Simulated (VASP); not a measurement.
# LaCoPO (P4/nmm) in VASP: a series of runs, part 2 of 2

VASP 6.6.1.

## 3. Relaxation of shape and atoms at fixed volume, PBE (16.13 Å³/atom)

This run uses another cell than the first one, of 16.13 Å³/atom.

Contents of INCAR:

```
PREC     = Accurate       # precision mode
ENCUT    = 600            # plane-wave cutoff, eV
EDIFF    = 1E-7           # SCF threshold, eV
ISMEAR   = 0              # smearing method
SIGMA    = 0.05           # smearing width, eV
LREAL    = False          # projectors in reciprocal space
LASPH    = True           # aspherical terms in the spheres
NELM     = 60             # most SCF steps
ALGO     = Normal         # electronic algorithm
ISIF     = 4              # what is computed and relaxed
LWAVE    = False          # write WAVECAR
LCHARG   = False          # write CHGCAR
GGA      = PE             # functional
IBRION   = 2              # ionic algorithm
NSW      = 60             # ionic steps
EDIFFG   = -0.01          # ionic threshold
```

Contents of KPOINTS:

```
regular mesh
0
Gamma
  8 8 4
```

Contents of POSCAR:

```
LaCoPO
1.0
    3.9121642939      0.0000000000      0.0000000000
    0.0000000000      3.9121642939      0.0000000000
    0.0000000000      0.0000000000      8.4323842660
La Co P O
2 2 2 2
Direct
    0.0000000000      0.5000000000      0.8485388744
    0.5000000000      0.0000000000      0.1514611256
    0.5000000000      0.5000000000      0.5000000000
    0.0000000000      0.0000000000      0.5000000000
    0.5000000000      0.0000000000      0.6259790174
    0.0000000000      0.5000000000      0.3740209826
    0.0000000000      0.0000000000      0.0000000000
    0.5000000000      0.5000000000      0.0000000000
```

Potentials or basis: VASP PAW PBE potentials, release 64 (La, Co, P, O).

Launch:

```console
$ cat potpaw_PBE.64/La/POTCAR potpaw_PBE.64/Co/POTCAR potpaw_PBE.64/P/POTCAR potpaw_PBE.64/O/POTCAR > POTCAR
$ mpirun -np 1 vasp_std > vasp.out
```

OUTCAR:

```text
PREC = Accurate
   ENCUT = 600
   EDIFF = 1E-7
   ISMEAR = 0
   LREAL = False
   LASPH = True
   NELM = 60
   ISIF = 4
   GGA = PE
   IBRION = 2
   NSW = 60
   EDIFFG = -0.01

 ion  position               nearest neighbor table
   1  0.000  0.500  0.849-   7 2.34   8 2.34   7 2.34   8 2.34
   2  0.500  0.000  0.151-   7 2.34   8 2.34   8 2.34   7 2.34
   3  0.500  0.500  0.500-   5 2.23   6 2.23   5 2.23   6 2.23   4 2.77   4 2.77   4 2.77   4 2.77

   4  0.000  0.000  0.500-   5 2.23   6 2.23   6 2.23   5 2.23   3 2.77   3 2.77   3 2.77   3 2.77

   5  0.500  0.000  0.626-   3 2.23   4 2.23   3 2.23   4 2.23
   6  0.000  0.500  0.374-   3 2.23   4 2.23   4 2.23   3 2.23
   7  0.000  0.000  0.000-   1 2.34   2 2.34   1 2.34   2 2.34
   8  0.500  0.500  0.000-   1 2.34   2 2.34   2 2.34   1 2.34

  LATTYP: Found a simple tetragonal cell.
 ALAT       =     3.9121642939
 C/A-ratio  =     2.1554269280

  Lattice vectors:

 A1 = (   3.9121642939,   0.0000000000,   0.0000000000)
 A2 = (   0.0000000000,   3.9121642939,   0.0000000000)
 A3 = (   0.0000000000,   0.0000000000,   8.4323842660)

Analysis of symmetry for initial positions (statically):
[... 194 lines left out ...]
  Direction    XX          YY          ZZ          XY          YZ          ZX
  --------------------------------------------------------------------------------------
  -------------------------------------------------------------------------------------
  Total        2.1763367      2.1763367      1.7862730      0.0000000      0.0000000      0.0000000
  in kB       27.0179317     27.0179317     22.1755224      0.0000000      0.0000000      0.0000000
  external PRESSURE =      25.4037952 kB  Pullay stress =       0.0000000 kB
[... 155 lines left out ...]
--------------------------------------- Ionic step        5  -------------------------------------------

 number of electron      62.0000002 magnetization

 Free energy of the ion-electron system (eV)
  ---------------------------------------------------
  ext. energy  EPLUGINS =         0.00000000
  ---------------------------------------------------
  free energy    TOTEN  =       -60.40593413 eV

  energy without entropy =      -60.39786378  energy(sigma->0) =      -60.40189896

 E-fermi :   8.6377     XC(G=0): -10.9731

 val. band max:        8.6373265696   @ k =   0.5000   0.3750   0.2500
 cond. band min:       8.6407975518   @ k =   0.5000   0.3750   0.0000
 fundamental gap:      0.0034709822
 Fermi energy:         8.6376604343

 k-point     1 :       0.0000    0.0000    0.0000
  band No.  band energies     occupation
      1     -23.2511      2.00000
      2     -23.0134      2.00000
      3     -10.8059      2.00000
      4      -9.2503      2.00000
      5      -7.0868      2.00000
      6      -7.0868      2.00000
[... 949 lines left out ...]
     36      11.4613      0.00000
     37      11.6387      0.00000

 [... further k-points ...]

------------------------ aborting loop because EDIFF is reached ----------------------------------------

  FORCE on cell =-STRESS in cart. coord.  units (eV):
  Direction    XX          YY          ZZ          XY          YZ          ZX
  --------------------------------------------------------------------------------------
  -------------------------------------------------------------------------------------
  Total        1.5043162      1.5043162      1.4820072      0.0000000      0.0000000      0.0000000
  in kB       18.6751949     18.6751949     18.3982418      0.0000000      0.0000000      0.0000000
  external PRESSURE =      18.5828772 kB  Pullay stress =       0.0000000 kB
[... 23 lines left out ...]
  FREE ENERGIE OF THE ION-ELECTRON SYSTEM (eV)
  ---------------------------------------------------
  free  energy   TOTEN  =       -60.4059341310 eV

  energy  without entropy=      -60.3978637838  energy(sigma->0) =      -60.40189896

 reached required accuracy - stopping structural energy minimisation
```

OSZICAR:

```text
N       E                     dE             d eps       ncg     rms          rms(c)
DAV:   1     0.672190082430E+03    0.67219E+03   -0.26534E+04  3346   0.274E+03
[... 56 lines left out ...]
DAV:   1    -0.604059650683E+02   -0.79386E-04   -0.13581E-02  4760   0.112E+00    0.796E-02
DAV:   2    -0.604061324411E+02   -0.16737E-03   -0.20101E-03  5772   0.517E-01    0.129E-01
DAV:   3    -0.604059496907E+02    0.18275E-03   -0.76614E-04  5092   0.372E-01    0.358E-02
DAV:   4    -0.604059367152E+02    0.12975E-04   -0.14304E-04  6260   0.109E-01    0.159E-02
DAV:   5    -0.604059341422E+02    0.25730E-05   -0.16848E-05  6124   0.398E-02    0.652E-03
DAV:   6    -0.604059341843E+02   -0.42154E-07   -0.42727E-06  6412   0.209E-02    0.286E-03
DAV:   7    -0.604059341310E+02    0.53348E-07   -0.62767E-07  3996   0.829E-03
   5 F= -.60405934E+02 E0= -.60401899E+02  d E =-.453843E-03
```

CONTCAR:

```text
LaCoPO
   1.00000000000000
     3.9183384042028355    0.0000000000000000   -0.0000000000000000
     0.0000000000000000    3.9183384042028355    0.0000000000000000
     0.0000000000000000    0.0000000000000000    8.4058314531015306
  La              Co              P               O
     2     2     2     2
Direct
     0.0000000000000000    0.5000000000000000    0.8473060273593624
     0.5000000000000000    0.0000000000000000    0.1526939726406376
     0.5000000000000000    0.5000000000000000    0.5000000000000000
     0.0000000000000000    0.0000000000000000    0.5000000000000000
     0.5000000000000000    1.0000000000000000    0.6275365498397647
     0.0000000000000000    0.5000000000000000    0.3724634501602352
     0.0000000000000000    0.0000000000000000    0.0000000000000000
     0.5000000000000000    0.5000000000000000    0.0000000000000000

  0.00000000E+00  0.00000000E+00  0.00000000E+00
  0.00000000E+00  0.00000000E+00  0.00000000E+00
  0.00000000E+00  0.00000000E+00  0.00000000E+00
  0.00000000E+00  0.00000000E+00  0.00000000E+00
  0.00000000E+00  0.00000000E+00  0.00000000E+00
  0.00000000E+00  0.00000000E+00  0.00000000E+00
  0.00000000E+00  0.00000000E+00  0.00000000E+00
  0.00000000E+00  0.00000000E+00  0.00000000E+00
```

It took 21 min on 1 thread of Intel Xeon 8259CL, shared host; peak memory 0.48 GiB.

What came out:

- Free energy: -60.4059 eV
- Energy gained by relaxing: 0.7 meV/atom
- Ionic steps: 5
- Pressure after relaxing: 1.9 GPa
- Largest force after relaxing: 0.006 eV/Å
- Band gap on the k mesh: zero (bands 31 and 32 overlap by 2.17 eV)

Forces in eV/Å, atoms in the order of the input:
```
La   0.000  0.000 -0.003
La   0.000  0.000  0.003
Co   0.000  0.000  0.000
Co   0.000  0.000  0.000
P    0.000  0.000 -0.006
P    0.000  0.000  0.006
O    0.000  0.000  0.000
O    0.000  0.000  0.000
```

Step by step:
| step | energy change (eV) | largest force (eV/Å) | pressure (GPa) | volume (Å³) |
| --- | --- | --- | --- | --- |
| 1 | 0.0000 | 0.2527 | 2.54 | 129.06 |
| 2 | -0.0050 | 0.0520 | 1.92 | 129.06 |
| 3 | -0.0050 | 0.0470 | 1.89 | 129.06 |
| 4 | -0.0054 | 0.0143 | 1.85 | 129.06 |
| 5 | -0.0055 | 0.0064 | 1.86 | 129.06 |

Final structure:
```
La Co P O
1.0
     3.91834    0.00000    0.00000
     0.00000    3.91834    0.00000
     0.00000    0.00000    8.40583
La Co P O
2 2 2 2
Cartesian
  0.0000 1.9592 7.1223
  1.9592 0.0000 1.2835
  1.9592 1.9592 4.2029
  0.0000 0.0000 4.2029
  1.9592 3.9183 5.2750
  0.0000 1.9592 3.1309
  0.0000 0.0000 0.0000
  1.9592 1.9592 0.0000
```

Caveat: spin-orbit coupling is left out, which moves the levels of the heavy elements; the run has no spin polarisation. Spin polarisation is off, so any magnetic state and its effect on volume and gap are missing.

The gap in the log of VASP goes by the Fermi energy; the results here count the filled bands.